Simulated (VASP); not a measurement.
# K in VASP: further runs

The runs below take K through relaxation of cell and atoms, single point, with PBEsol.

Everything below comes from runs of VASP 6.6.1. Logs are shortened: lines on timing, memory, paths and dates and some standing lists are left out, and cuts for length are marked.

## Step 1: The cell of the first run

Symmetry: P4/mmm, No. 123, tetragonal system. The conventional cell has a = 4.623 Å, b = 4.623 Å, c = 7.804 Å, α = 90.00°, β = 90.00°, γ = 90.00°. Within 4.1 Å of K (site symmetry 2mm) lie 7 K at 3.13 to 3.29 Å. K (site symmetry 4/mmm) has 8 K at 3.29 Å within 4.3 Å.

## Step 2: Relaxation of cell and atoms, PBEsol, target pressure 15 GPa, at which the enthalpy is minimised

INCAR reads:

```
SYSTEM = K
ALGO = Fast
EDIFF = 1E-6
EDIFFG = -0.008
ENCUT = 600
GGA = PS
IBRION = 2
ISIF = 3
ISMEAR = 0
LASPH = .True.
LCHARG = .False.
LREAL = .False.
LWAVE = .False.
NELM = 80
NSW = 70
PREC = Accurate
PSTRESS = 150.0
SIGMA = 0.1
```

KPOINTS reads:

```
k-points
0
Gamma
  8 8 6
  0 0 0
```

POSCAR reads:

```
K
1.0
    3.2692230750     -3.2692230750      0.0000000000
    3.2692230750      3.2692230750      0.0000000000
    0.0000000000      0.0000000000      7.8035899937
K
5
Direct
    0.5000000000      0.0000000000      0.2991870938
    0.0000000000      0.5000000000      0.7008129062
    0.0000000000      0.5000000000      0.2991870938
    0.5000000000      0.0000000000      0.7008129062
    0.0000000000      0.0000000000      0.0000000000
```

Potentials or basis: VASP PAW PBE potentials, release 64 (K_sv).

On the command line:

```sh
cat potpaw_PBE.64/K_sv/POTCAR > POTCAR
mpirun -np 1 vasp_std > vasp.out
```

OUTCAR:

```text
SYSTEM = K
   EDIFF = 1E-6
   EDIFFG = -0.008
   ENCUT = 600
   GGA = PS
   IBRION = 2
   ISIF = 3
   ISMEAR = 0
   LASPH = .True.
   LREAL = .False.
   NELM = 80
   NSW = 70
   PREC = Accurate
   PSTRESS = 150.0

 ion  position               nearest neighbor table
   1  0.500  0.000  0.299-   4 3.13   3 3.27   3 3.27   3 3.27   3 3.27   5 3.29   5 3.29
   2  0.000  0.500  0.701-   3 3.13   4 3.27   4 3.27   4 3.27   4 3.27   5 3.29   5 3.29
   3  0.000  0.500  0.299-   2 3.13   1 3.27   1 3.27   1 3.27   1 3.27   5 3.29   5 3.29
   4  0.500  0.000  0.701-   1 3.13   2 3.27   2 3.27   2 3.27   2 3.27   5 3.29   5 3.29
   5  0.000  0.000  0.000-   1 3.29   2 3.29   3 3.29   4 3.29   2 3.29   3 3.29   1 3.29   4 3.29

  LATTYP: Found a simple tetragonal cell.
 ALAT       =     4.6233796111
 C/A-ratio  =     1.6878540484

  Lattice vectors:

 A1 = (   3.2692230750,  -3.2692230750,   0.0000000000)
 A2 = (   3.2692230750,   3.2692230750,   0.0000000000)
 A3 = (   0.0000000000,   0.0000000000,   7.8035899937)

Analysis of symmetry for initial positions (statically):
=====================================================================
 Subroutine PRICEL returns:
 Original cell was already a primitive cell.

 Routine SETGRP: Setting up the symmetry group for a
 simple tetragonal supercell.

 Subroutine GETGRP returns: Found 16 space group operations
 (whereof 16 operations were pure point group operations)
 out of a pool of 16 trial point group operations.

The static configuration has the point symmetry D_4h.

Analysis of symmetry for dynamics (positions and initial velocities):
=====================================================================
 Subroutine PRICEL returns:
 Original cell was already a primitive cell.

 Routine SETGRP: Setting up the symmetry group for a
 simple tetragonal supercell.

 Subroutine GETGRP returns: Found 16 space group operations
 (whereof 16 operations were pure point group operations)
 out of a pool of 16 trial point group operations.

The dynamic configuration has the point symmetry D_4h.

 Subroutine INISYM returns: Found 16 space group operations
 (whereof 16 operations are pure point group operations),
 and found     1 'primitive' translations

----------------------------------------------------------------------------------------

                                     Primitive cell

  volume of cell :     166.8067

  direct lattice vectors                    reciprocal lattice vectors
     3.269223075 -3.269223075  0.000000000     0.152941536 -0.152941536  0.000000000
     3.269223075  3.269223075  0.000000000     0.152941536  0.152941536  0.000000000
     0.000000000  0.000000000  7.803589994     0.000000000  0.000000000  0.128146148

  length of vectors
     4.623379611  4.623379611  7.803589994     0.216291995  0.216291995  0.128146148

  position of ions in fractional coordinates (direct lattice)
     0.500000000  0.000000000  0.299187094
     0.000000000  0.500000000  0.700812906
     0.000000000  0.500000000  0.299187094
     0.500000000  0.000000000  0.700812906
     0.000000000  0.000000000  0.000000000

  ion indices of the primitive-cell ions
   primitive index   ion index
                 1           1
                 2           2
                 3           3
                 4           4
                 5           5

----------------------------------------------------------------------------------------

 KPOINTS: k-points

Automatic generation of k-mesh.
 Grid dimensions read from file:
 generate k-points for:    8    8    6

 Generating k-lattice:

  Cartesian coordinates                     Fractional coordinates (reciprocal lattice)
     0.019117692 -0.019117692  0.000000000     0.125000000  0.000000000  0.000000000
     0.019117692  0.019117692  0.000000000     0.000000000  0.125000000  0.000000000
     0.000000000  0.000000000  0.021357691     0.000000000  0.000000000  0.166666667

  Length of vectors
     0.027036499  0.027036499  0.021357691

  Shift w.r.t. Gamma in fractional coordinates (k-lattice)
     0.000000000  0.000000000  0.000000000

 Subroutine IBZKPT returns following result:
 ===========================================

 Found     60 irreducible k-points:

 Following reciprocal coordinates:
            Coordinates               Weight
  0.000000  0.000000  0.000000      1.000000
  0.125000  0.000000  0.000000      4.000000
  0.250000  0.000000  0.000000      4.000000
  0.375000  0.000000  0.000000      4.000000
  0.500000  0.000000  0.000000      2.000000
  0.125000  0.125000  0.000000      4.000000
[... 16 lines left out ...]
  0.375000  0.125000  0.166667     16.000000
  0.500000  0.125000  0.166667      8.000000
 [... further k-points ...]
   k-points           NKPTS =     60   k-points in BZ     NKDIM =     60   number of bands    NBANDS=     27
   number of dos      NEDOS =    301   number of ions     NIONS =      5
   total plane-waves  NPLWV = 102400
   dimension x,y,z NGX =    40 NGY =   40 NGZ =   64
   dimension x,y,z NGXF=    80 NGYF=   80 NGZF=  128
   ions per type =               5
   NGX,Y,Z   is equivalent  to a cutoff of  14.38, 14.38, 13.63 a.u.
   NGXF,Y,Z  is equivalent  to a cutoff of  28.77, 28.77, 27.27 a.u.
 SYSTEM =  K
   PREC   = accura    normal or accurate (medium, high low for compatibility)
   ISTART =      0    job   : 0-new  1-cont  2-samecut
   ICHARG =      2    charge: 1-file 2-atom 10-const
   ISPIN  =      1    spin polarized calculation?
   LNONCOLLINEAR =      F non collinear calculations
   LSORBIT =      F    spin-orbit coupling
   LASPH  =      T    aspherical Exc in radial PAW
   ENCUT  =  600.0 eV  44.10 Ry    6.64 a.u.   9.23  9.23 15.59*2*pi/ulx,y,z
   NELM   =     80;   NELMIN=  2; NELMDL= -5     # of ELM steps
   EDIFF  = 0.1E-05   stopping-criterion for ELM
   LREAL  =      F    real-space projection
   EDIFFG = -.8E-02   stopping-criterion for IOM
   NSW    =     70    number of steps for IOM
   IBRION =      2    ionic relax: 0-MD 1-quasi-New 2-CG
   NFREE  =      1    steps in history (QN), initial steepest desc. (CG)
   ISIF   =      3    stress and relaxation
   ISYM   =      2    0-nonsym 1-usesym 2-fastsym
   POTIM  = 0.5000    time-step for ionic-motion
   TEBEG  =    0.0;   TEEND  =   0.0 temperature during run
   PSTRESS=  150.0 pullay stress
   NELECT =      45.0000    total number of electrons
   NUPDOWN=      -1.0000    fix difference up-down
   EMIN   =  10.00;   EMAX   =-10.00  energy-range for DOS
   EFERMI =   0.00;   METHOD = LEGACY
   ISMEAR =     0;   SIGMA  =   0.10  broadening in eV -4-tet -1-fermi 0-gaus
   EFERMI_NEDOS =   21; number of points for ismear=-14 and -15
   IALGO  =     68    algorithm
   IMIX   =      4    mixing-type and parameters
     AMIX     =   0.40;   BMIX     =  1.00
     AMIX_MAG =   1.60;   BMIX_MAG =  1.00
  volume/ion in A,a.u.               =      33.36       225.13
  Fermi-wavevector in a.u.,A,eV,Ry     =   1.057810  1.998972 15.224413  1.118963
  Thomas-Fermi vector in A             =   2.193097
   LORBIT       =      0    0 simple, 1 ext, 2 COOP (PROOUT), +10 PAW based schemes
   GGA     = PS    functional components
   LHFCALC =     F    Hartree Fock is set to
   AEXX    =    0.0000 exact exchange contribution
   IVDW    =     0    specifies the selected vdW correction
   LEPSILON=     F    determine dielectric tensor
   LRPA    =     F    only Hartree local field effects (RPA)
 conjugate gradient relaxation of ions
 non-spin polarized calculation
 RMM-DIIS sequential band-by-band and
 Gauss-broadening in eV      SIGMA  =   0.10
  energy-cutoff  :      600.00
  volume of cell :      166.81
 maximum number of plane-waves:      5614
 NGX is ok and might be reduce to    40

--------------------------------------- Ionic step        1  -------------------------------------------

 number of electron      45.0000003 magnetization

 Free energy of the ion-electron system (eV)
  ---------------------------------------------------
  ext. energy  EPLUGINS =         0.00000000
  ---------------------------------------------------
  free energy    TOTEN  =        -0.99752365 eV

  energy without entropy =       -0.97496248  energy(sigma->0) =       -0.98624307

------------------------ aborting loop because EDIFF is reached ----------------------------------------

  FORCE on cell =-STRESS in cart. coord.  units (eV):
  Direction    XX          YY          ZZ          XY          YZ          ZX
  --------------------------------------------------------------------------------------
  -------------------------------------------------------------------------------------
  Total       10.1286469     10.1286469      9.9716360      0.0000000      0.0000000      0.0000000
  in kB       97.2855781     97.2855781     95.7774893      0.0000000      0.0000000      0.0000000
  external PRESSURE =     -53.2171182 kB  Pullay stress =     150.0000000 kB
[... 106 lines left out ...]
  energy  without entropy=        1.3074826335  energy(sigma->0) =        1.29318788

  enthalpy is  TOTEN    =        14.0643962289 eV   P V=       12.7855030931

[... ionic steps 4 to 7 ...]

--------------------------------------- Ionic step        8  -------------------------------------------

 number of electron      45.0000003 magnetization

------------------------ aborting loop because EDIFF is reached ----------------------------------------
[... 77 lines left out ...]
--------------------------------------- Ionic step       10  -------------------------------------------

 number of electron      45.0000004 magnetization

 Free energy of the ion-electron system (eV)
  ---------------------------------------------------
  ext. energy  EPLUGINS =         0.00000000
  ---------------------------------------------------
  free energy    TOTEN  =         1.34483075 eV

  energy without entropy =        1.37402101  energy(sigma->0) =        1.35942588

 E-fermi :   3.3869     XC(G=0):  -8.9109

 val. band max:        3.3694594145   @ k =   0.5000   0.0000   0.5000
 cond. band min:       3.3907124018   @ k =   0.5000   0.1250   0.0000
 fundamental gap:      0.0212529873
 Fermi energy:         3.3869096321

 k-point     1 :       0.0000    0.0000    0.0000
  band No.  band energies     occupation
      1     -29.9060      2.00000
      2     -29.2586      2.00000
      3     -29.2103      2.00000
      4     -28.9696      2.00000
      5     -28.8403      2.00000
      6     -13.8627      2.00000
[... 709 lines left out ...]
     26       4.9864      0.00000
     27       5.4440      0.00000

 [... further k-points ...]

------------------------ aborting loop because EDIFF is reached ----------------------------------------

  FORCE on cell =-STRESS in cart. coord.  units (eV):
  Direction    XX          YY          ZZ          XY          YZ          ZX
  --------------------------------------------------------------------------------------
  -------------------------------------------------------------------------------------
  Total       12.6778004     12.6778004     12.6874596      0.0000000      0.0000000      0.0000000
  in kB      149.6626185    149.6626185    149.7766462      0.0000000      0.0000000      0.0000000
  external PRESSURE =      -0.2993723 kB  Pullay stress =     150.0000000 kB
[... 24 lines left out ...]
  energy  without entropy=        1.3740210053  energy(sigma->0) =        1.35942588

  enthalpy is  TOTEN    =        14.0512104177 eV   P V=       12.7063796725

 reached required accuracy - stopping structural energy minimisation
```

Wall time 43 min (1 thread of Intel Xeon Platinum 8559C (Emerald Rapids), shared host); peak memory 0.5 GiB.

What came out:

```yaml
Free_energy: 1.3448 eV
Relaxed_volume: 27.14 Å³/atom
Relaxed_cell: a = 4.360 Å, b = 4.360 Å, c = 7.139 Å, α = 90.00°, β = 90.00°, γ = 90.00°
Space_group_after_relaxing_to_0.1_Å: P4/mmm (No. 123)
Energy_change_on_relaxing_the_run_minimises_the_enthalpy: +468.5 meV/atom
Ionic_steps: 10
Pressure_after_relaxing: 15.0 GPa
Band_gap_on_the_k_mesh: zero (an odd number of electrons rules out a gap without spin polarisation)
```

Step by step:
| step | energy change (eV) | largest force (eV/Å) | pressure (GPa) | volume (Å³) |
| --- | --- | --- | --- | --- |
| 1 | 0.0000 | 0.0341 | 9.68 | 166.81 |
| 2 | 1.8374 | 0.1032 | 13.85 | 141.46 |
| 3 | 2.2764 | 0.1198 | 14.90 | 136.56 |
| 4 | 2.3291 | 0.1221 | 15.03 | 136.00 |
| 5 | 2.3315 | 0.1037 | 15.03 | 135.94 |
| 6 | 2.3424 | 0.0439 | 15.02 | 135.75 |
| 7 | 2.3810 | 0.0830 | 15.02 | 135.34 |
| 8 | 2.3576 | 0.0177 | 15.02 | 135.56 |
| 9 | 2.3470 | 0.0060 | 14.99 | 135.67 |
| 10 | 2.3424 | 0.0007 | 14.97 | 135.72 |

Final structure:
```yaml
crystal:
  lattice:
    - [3.08314, -3.08314, 0.00000]
    - [3.08314, 3.08314, 0.00000]
    - [0.00000, 0.00000, 7.13881]
  atoms:
    - { symbol: K, position: [0.50000, 0.00000, 0.29329] }
    - { symbol: K, position: [0.00000, 0.50000, 0.70671] }
    - { symbol: K, position: [0.00000, 0.50000, 0.29329] }
    - { symbol: K, position: [0.50000, 0.00000, 0.70671] }
    - { symbol: K, position: [0.00000, 0.00000, 0.00000] }
```

Caveat: the cell is relaxed towards a set pressure, so the run minimises the enthalpy, not the energy; the volume moved by over 15 % at a fixed basis, so the end points are rough; the PAW data sets were made with another functional, which shifts forces and pressure a little.

## Step 3: Single point, PBEsol (strain along c alone, the other axes held: -4.5 %, then relaxed in part)

INCAR reads:

```
SYSTEM = K
  PREC = Accurate
  ENCUT = 520
  EDIFF = 1E-7
  ISMEAR = 0
  SIGMA = 0.1
  LREAL = .FALSE.
  LASPH = .TRUE.
  NELM = 80
  ALGO = Fast
  ISIF = 2
  LWAVE = .FALSE.
  LCHARG = .FALSE.
  GGA = PS
  NBANDS = 56
```

KPOINTS reads:

```
regular mesh
0
G
  4 4 4
  0 0 0
```

POSCAR reads:

```
K
1.0
    8.5176571476      0.0000000000      0.0000000000
    0.0000000000      8.5302491210      0.0000000000
    0.0000000000      0.0000000000     10.6439465508
K
10
Direct
    0.2500000000      0.2500000000      0.3057499817
    0.7500000000      0.2500000000      0.6942500183
    0.7500000000      0.2500000000      0.3057499817
    0.2500000000      0.2500000000      0.6942500183
    0.0000000000      0.0000000000      0.0000000000
    0.7500000000      0.7500000000      0.3057499817
    0.2500000000      0.7500000000      0.6942500183
    0.2500000000      0.7500000000      0.3057499817
    0.7500000000      0.7500000000      0.6942500183
    0.5000000000      0.5000000000      0.0000000000
```

Potentials or basis: VASP PAW PBE potentials, release 64 (K_sv).

On the command line:

```sh
cat potpaw_PBE.64/K_sv/POTCAR > POTCAR
mpirun -np 1 vasp_std > vasp.out
```

OUTCAR:

```text
SYSTEM = K
   PREC = Accurate
   ENCUT = 520
   EDIFF = 1E-7
   ISMEAR = 0
   LREAL = .FALSE.
   LASPH = .TRUE.
   NELM = 80
   ISIF = 2
   GGA = PS

 ion  position               nearest neighbor table
   1  0.250  0.250  0.306-
   2  0.750  0.250  0.694-
   3  0.750  0.250  0.306-
   4  0.250  0.250  0.694-
   5  0.000  0.000  0.000-
   6  0.750  0.750  0.306-
   7  0.250  0.750  0.694-
   8  0.250  0.750  0.306-
   9  0.750  0.750  0.694-
  10  0.500  0.500  0.000-

  LATTYP: Found a simple orthorhombic cell.
 ALAT       =     8.5176571476
 B/A-ratio  =     1.0014783377
 C/A-ratio  =     1.2496331287

  Lattice vectors:

 A1 = (   8.5176571476,   0.0000000000,   0.0000000000)
 A2 = (   0.0000000000,   8.5302491210,   0.0000000000)
 A3 = (   0.0000000000,   0.0000000000,  10.6439465508)

Analysis of symmetry for initial positions (statically):
[... 210 lines left out ...]
 Fermi energy:        -0.2278413740

 k-point     1 :       0.0000    0.0000    0.0000
  band No.  band energies     occupation
      1     -32.4015      2.00000
      2     -32.3976      2.00000
      3     -32.3964      2.00000
      4     -32.3963      2.00000
      5     -32.3928      2.00000
      6     -32.3927      2.00000
[... 1405 lines left out ...]
     55       1.5482      0.00000
     56       1.5825      0.00000

 [... further k-points ...]

------------------------ aborting loop because EDIFF is reached ----------------------------------------

  FORCE on cell =-STRESS in cart. coord.  units (eV):
  Direction    XX          YY          ZZ          XY          YZ          ZX
  --------------------------------------------------------------------------------------
  -------------------------------------------------------------------------------------
  Total        0.3173174      0.2732969      1.2980879     -0.0000000      0.0000000      0.0000000
  in kB        0.6573852      0.5661881      2.6892436     -0.0000000      0.0000000      0.0000000
  external PRESSURE =       1.3042723 kB  Pullay stress =       0.0000000 kB

 VOLUME and BASIS-vectors are now :
 -----------------------------------------------------------------------------
  energy-cutoff  :      520.00
  volume of cell :      773.37
      direct lattice vectors                 reciprocal lattice vectors
     8.517657148  0.000000000  0.000000000     0.117403176  0.000000000  0.000000000
     0.000000000  8.530249121  0.000000000     0.000000000  0.117229871  0.000000000
     0.000000000  0.000000000 10.643946551     0.000000000  0.000000000  0.093950115

 POSITION                                       TOTAL-FORCE (eV/Angst)
 -----------------------------------------------------------------------------------
      2.12941      2.13256      3.25439        -0.000000      0.000000     -0.000308
      6.38824      2.13256      7.38956        -0.000000      0.000000      0.000308
      6.38824      2.13256      3.25439        -0.000000     -0.000000     -0.000308
      2.12941      2.13256      7.38956         0.000000     -0.000000      0.000308
      0.00000      0.00000      0.00000         0.000000     -0.000000      0.000000
      6.38824      6.39769      3.25439        -0.000000     -0.000000     -0.000308
      2.12941      6.39769      7.38956         0.000000      0.000000      0.000308
      2.12941      6.39769      3.25439        -0.000000     -0.000000     -0.000308
      6.38824      6.39769      7.38956         0.000000     -0.000000      0.000308
      4.25883      4.26512      0.00000         0.000000      0.000000      0.000000
 -----------------------------------------------------------------------------------
    total drift:                                0.000000      0.000000     -0.000000

  FREE ENERGIE OF THE ION-ELECTRON SYSTEM (eV)
  ---------------------------------------------------
  free  energy   TOTEN  =       -10.1785507557 eV

  energy  without entropy=      -10.1460169914  energy(sigma->0) =      -10.16228387
```

stdout:

```text
[... 31 lines left out ...]
```

Run time: 50 min. Hardware: 1 thread of AMD EPYC 9755, shared host; peak memory 1.1 GiB.

What came out:

- Free energy: -10.1786 eV
- Pressure: 0.1 GPa
- Band gap on the k mesh: zero (bands 45 and 46 overlap by 1.32 eV)

Stress tensor (GPa, compression positive):
```
0.07 0.00 0.00
0.00 0.06 0.00
0.00 0.00 0.27
```

Caveat: the cell differs from its parent crystal (strain along c alone, the other axes held: -4.5 %, then relaxed in part); the PAW data sets were made with another functional, which shifts forces and pressure a little.

The gap in the log of VASP goes by the Fermi energy; the results here count the filled bands.